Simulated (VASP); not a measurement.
A run of VASP 6.6.1:

The input INCAR:

```
PREC     = Accurate       # precision mode
ENCUT    = 600            # plane-wave cutoff, eV
EDIFF    = 1E-6           # SCF threshold, eV
ISMEAR   = 0              # smearing method
SIGMA    = 0.1            # smearing width, eV
LREAL    = False          # projectors in reciprocal space
LASPH    = True           # aspherical terms in the spheres
NELM     = 120            # most SCF steps
ALGO     = Normal         # electronic algorithm
ISIF     = 2              # what is computed and relaxed
LWAVE    = False          # write WAVECAR
LCHARG   = False          # write CHGCAR
GGA      = PE             # functional
NBANDS   = 16             # bands
GGA_COMPAT= False
```

The input KPOINTS:

```
Automatic mesh
0
Gamma
  6 6 6
```

File POSCAR:

```
RhC
1.0
    0.0000000000      2.3874880800      2.3874880800
    2.3874880800      0.0000000000      2.3874880800
    2.3874880800      2.3874880800      0.0000000000
Rh C
1 1
Direct
    0.0000000000      0.0000000000      0.0000000000
    0.5000000000      0.5000000000      0.5000000000
```

Potentials or basis: VASP PAW PBE potentials, release 64 (Rh_pv, C).

Launch:

```console
$ cat potpaw_PBE.64/Rh_pv/POTCAR potpaw_PBE.64/C/POTCAR > POTCAR
$ mpirun -np 1 vasp_std > vasp.out
```

Hardware: 1 thread of Intel(R) Xeon(R) Processor (Emerald Rapids) (shared host).

**Question.** How long does it take, and how much memory?

**Answer.** It took 10 s on 1 thread of Intel(R) Xeon(R) Processor (Emerald Rapids), with other jobs on the host, peak memory 0.16 GiB. Counts: scf iterations 13, k points 16.
